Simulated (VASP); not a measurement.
# AlCu3 (Pmmm) in VASP: notebook, part 2 of 2

VASP 6.6.1. Earlier steps stand in the parts before.

**3. Single point, PBE**

This run uses another cell than the first one, of 12.61 Å³/atom, 0.935 times its volume.

The input, INCAR:

```
SYSTEM = AlCu3
ALGO = Fast
EDIFF = 1E-6
ENCUT = 520
GGA = PE
ISIF = 2
ISMEAR = 0
LASPH = .True.
LCHARG = .False.
LREAL = .False.
LWAVE = .False.
NBANDS = 26
NELM = 60
PREC = Accurate
SIGMA = 0.1
```

The input, KPOINTS:

```
k-points
0
Gamma
  18 12 10
  0 0 0
```

The input, POSCAR:

```
AlCu3
1.0
    2.7485477428      0.0000000000      0.0000000000
    0.0000000000      3.4441075985      0.0000000000
    0.0000000000      0.0000000000      5.3279024700
Al Cu
1 3
Direct
    0.5000000000      0.5000000000      0.0000000000
    0.0000000000      0.0000000000      0.7462733829
    0.0000000000      0.0000000000      0.2537266171
    0.5000000000      0.5000000000      0.5000000000
```

Potentials or basis: VASP PAW PBE potentials, release 64 (Al, Cu).

Launch:

```console
$ cat potpaw_PBE.64/Al/POTCAR potpaw_PBE.64/Cu/POTCAR > POTCAR
$ mpirun -np 1 vasp_std > vasp.out
```

OUTCAR:

```text
SYSTEM = AlCu3
   EDIFF = 1E-6
   ENCUT = 520
   GGA = PE
   ISIF = 2
   ISMEAR = 0
   LASPH = .True.
   LREAL = .False.
   NELM = 60
   PREC = Accurate

 ion  position               nearest neighbor table
   1  0.500  0.500  0.000-   2 2.58   3 2.58   2 2.58   3 2.58   2 2.58   3 2.58   2 2.58   3 2.58
                             4 2.66   4 2.66
   2  0.000  0.000  0.746-   4 2.56   4 2.56   4 2.56   4 2.56   1 2.58   1 2.58   1 2.58   1 2.58
                             3 2.62   3 2.70
   3  0.000  0.000  0.254-   4 2.56   4 2.56   4 2.56   4 2.56   1 2.58   1 2.58   1 2.58   1 2.58
                             2 2.62   2 2.70
   4  0.500  0.500  0.500-   2 2.56   3 2.56   2 2.56   3 2.56   2 2.56   3 2.56   2 2.56   3 2.56
                             1 2.66   1 2.66

  LATTYP: Found a simple orthorhombic cell.
 ALAT       =     2.7485477428
 B/A-ratio  =     1.2530644983
 C/A-ratio  =     1.9384427591

  Lattice vectors:

 A1 = (   2.7485477428,   0.0000000000,   0.0000000000)
 A2 = (   0.0000000000,   3.4441075985,   0.0000000000)
 A3 = (   0.0000000000,   0.0000000000,   5.3279024700)

Analysis of symmetry for initial positions (statically):
=====================================================================
 Subroutine PRICEL returns:
 Original cell was already a primitive cell.

 Routine SETGRP: Setting up the symmetry group for a
 simple orthorhombic supercell.

 Subroutine GETGRP returns: Found  8 space group operations
 (whereof  8 operations were pure point group operations)
 out of a pool of  8 trial point group operations.

The static configuration has the point symmetry D_2h.

Analysis of symmetry for dynamics (positions and initial velocities):
=====================================================================
 Subroutine PRICEL returns:
 Original cell was already a primitive cell.

[... 122 lines left out ...]
   NELECT =      36.0000    total number of electrons
   NUPDOWN=      -1.0000    fix difference up-down
   EMIN   =  10.00;   EMAX   =-10.00  energy-range for DOS
   EFERMI =   0.00;   METHOD = LEGACY
   ISMEAR =     0;   SIGMA  =   0.10  broadening in eV -4-tet -1-fermi 0-gaus
   EFERMI_NEDOS =   21; number of points for ismear=-14 and -15
   IALGO  =     68    algorithm
   IMIX   =      4    mixing-type and parameters
     AMIX     =   0.40;   BMIX     =  1.00
     AMIX_MAG =   1.60;   BMIX_MAG =  1.00
  volume/ion in A,a.u.               =      12.61        85.09
  Fermi-wavevector in a.u.,A,eV,Ry     =   1.463065  2.764792 29.124070  2.140559
  Thomas-Fermi vector in A             =   2.579204
   LORBIT       =      0    0 simple, 1 ext, 2 COOP (PROOUT), +10 PAW based schemes
   GGA     = PE    functional components
   LHFCALC =     F    Hartree Fock is set to
   AEXX    =    0.0000 exact exchange contribution
   IVDW    =     0    specifies the selected vdW correction
   LEPSILON=     F    determine dielectric tensor
   LRPA    =     F    only Hartree local field effects (RPA)
 non-spin polarized calculation
 RMM-DIIS sequential band-by-band and
 Gauss-broadening in eV      SIGMA  =   0.10
  energy-cutoff  :      520.00
  volume of cell :       50.44
 maximum number of plane-waves:      1384
   NGX = 11   NGY = 13   NGZ = 19

 number of electron      35.9999981 magnetization

 Free energy of the ion-electron system (eV)
  ---------------------------------------------------
  ext. energy  EPLUGINS =         0.00000000
  ---------------------------------------------------
  free energy    TOTEN  =       -15.48397037 eV

  energy without entropy =      -15.47917801  energy(sigma->0) =      -15.48157419

 E-fermi :   8.1581     XC(G=0): -12.0820

 val. band max:        8.1542612969   @ k =   0.5000   0.4167   0.5000
 cond. band min:       8.1656429348   @ k =   0.3889   0.0000   0.1000
 fundamental gap:      0.0113816379
 Fermi energy:         8.1581337688

 k-point     1 :       0.0000    0.0000    0.0000
  band No.  band energies     occupation
      1      -2.2740      2.00000
      2       2.3814      2.00000
      3       2.8598      2.00000
      4       3.5135      2.00000
      5       3.8430      2.00000
      6       4.2119      2.00000
[... 685 lines left out ...]
     25      18.9608      0.00000
     26      19.1585      0.00000

 [... further k-points ...]
[... 5 lines left out ...]
  --------------------------------------------------------------------------------------
  -------------------------------------------------------------------------------------
  Total        0.1139686      0.1412591      0.1476241      0.0000000      0.0000000      0.0000000
  in kB        3.6204248      4.4873580      4.6895559      0.0000000      0.0000000      0.0000000
  external PRESSURE =       4.2657795 kB  Pullay stress =       0.0000000 kB

 VOLUME and BASIS-vectors are now :
 -----------------------------------------------------------------------------
  energy-cutoff  :      520.00
  volume of cell :       50.44
      direct lattice vectors                 reciprocal lattice vectors
     2.748547743  0.000000000  0.000000000     0.363828499  0.000000000  0.000000000
     0.000000000  3.444107599  0.000000000     0.000000000  0.290350975  0.000000000
     0.000000000  0.000000000  5.327902470     0.000000000  0.000000000  0.187691123

 POSITION                                       TOTAL-FORCE (eV/Angst)
 -----------------------------------------------------------------------------------
      1.37427      1.72205      0.00000         0.000000      0.000000      0.000000
      0.00000      0.00000      3.97607         0.000000      0.000000      0.001736
      0.00000      0.00000      1.35183         0.000000      0.000000     -0.001736
      1.37427      1.72205      2.66395         0.000000      0.000000      0.000000
 -----------------------------------------------------------------------------------
    total drift:                               -0.000000      0.000000     -0.000000

  FREE ENERGIE OF THE ION-ELECTRON SYSTEM (eV)
  ---------------------------------------------------
  free  energy   TOTEN  =       -15.4839703700 eV

  energy  without entropy=      -15.4791780122  energy(sigma->0) =      -15.48157419
```

Run time: 4.7 min. Hardware: 1 thread of Intel Xeon Platinum 8559C (Emerald Rapids), shared host; peak memory 0.51 GiB.

What came out:

```
Free energy            : -15.4840 eV
Pressure               : 0.4 GPa
Band gap on the k mesh : zero (band 18 reaches 11.20 eV, above the bottom of band 19 at 6.05 eV)
```
